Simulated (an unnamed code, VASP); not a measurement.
## CuO in VASP and in the unnamed code

INCAR

```
PREC     = Accurate       # precision mode
ENCUT    = 520            # plane-wave cutoff, eV
EDIFF    = 1E-8           # SCF threshold, eV
ISMEAR   = -1             # smearing method
SIGMA    = 0.08           # smearing width, eV
LREAL    = False          # projectors in reciprocal space
LASPH    = True           # aspherical terms in the spheres
NELM     = 100            # most SCF steps
ALGO     = Normal         # electronic algorithm
ISIF     = 2              # what is computed and relaxed
LWAVE    = False          # write WAVECAR
LCHARG   = False          # write CHGCAR
GGA      = PE             # functional
LEFG     = True         
NBANDS   = 16             # bands
```

File KPOINTS:

```
regular mesh
0
Gamma
  12 12 12
```

Contents of POSCAR:

```
CuO
1.0
    2.6368332336      0.0000000000      0.0000000000
    0.0000000000      2.6368332336      0.0000000000
    0.0000000000      0.0000000000      2.6368332336
Cu O
1 1
Direct
    0.0758485586      0.0000000000      0.0000000000
    0.5000000000      0.5000000000      0.5000000000
```

Input for the unnamed code:

```yaml
crystal:
  lattice:
    - [2.6368332336, 0.0, 0.0]
    - [0.0, 2.6368332336, 0.0]
    - [0.0, 0.0, 2.6368332336]
  atoms:
    - { symbol: Cu, position: [0.0758485586, 0.0, 0.0] }
    - { symbol: O, position: [0.5, 0.5, 0.5] }
kpoints:
  mp_grid: { grid: [12, 12, 12] }
scf:
  occupations: { method: fermi_dirac, width: 0.08 }
hamiltonian:
  xc: pbe
  pseudopotentials: { kind: paw }
output:
  forces: true
  stress: true
  eigenvalues: true
  efg: { contact_densities: true }
```

Alike in both runs: task electric field gradients; functional PBE; k mesh 12 × 12 × 12; occupations fermi-dirac, width 0.08 eV; no spin polarisation.

|  | VASP | unnamed code |
| --- | --- | --- |
| version | VASP 6.6.1 | unnamed code |
| potentials or method | VASP PAW PBE potentials, release 64 (Cu, O) | PAW with the unnamed code's default frozen-core files, scalar-relativistic |
| plane-wave cutoff (eV) | 520 | 420 |
| valence electrons in the cell | 17 | 25 |

The unnamed code gave:

| Property | Result |
| --- | --- |
| pressure (GPa) | 2.6 |
| traceless stress, the component that is largest in VASP (GPa) | 0.20 |
| rms of the force components (eV/Å) | 0.006 |
| size of Vzz on the site where it differs most (V/Å²) | 13.6 |

Q: Estimate VASP's values.

A: Pressure (GPa): 2.7; traceless stress, the component that is largest in VASP (GPa): 0.16; rms of the force components (eV/Å): 0.009; size of Vzz on the site where it differs most (V/Å²): 15.3.

Atom by atom the forces differ by 0.015 eV/Å (rms over components). With one functional, cell and mesh, what is left measures potentials, basis and numerics. VASP's potentials hold 17 valence electrons a cell and the unnamed code's 25, so a difference there can come from the potentials and not from the codes.

Time and hardware:

- unnamed code: 5.7 s of wall time on 1 thread of an Arm Neoverse V2, started by `dft run input.yaml --threads 1 --pin off --max-ram 2048MiB --backend cpu --events-out ev --progress --plain --runs-dir out`.

Each run was timed once on a shared host, so it is rough. A time includes anything else that the run computed. The unnamed code was a development build.
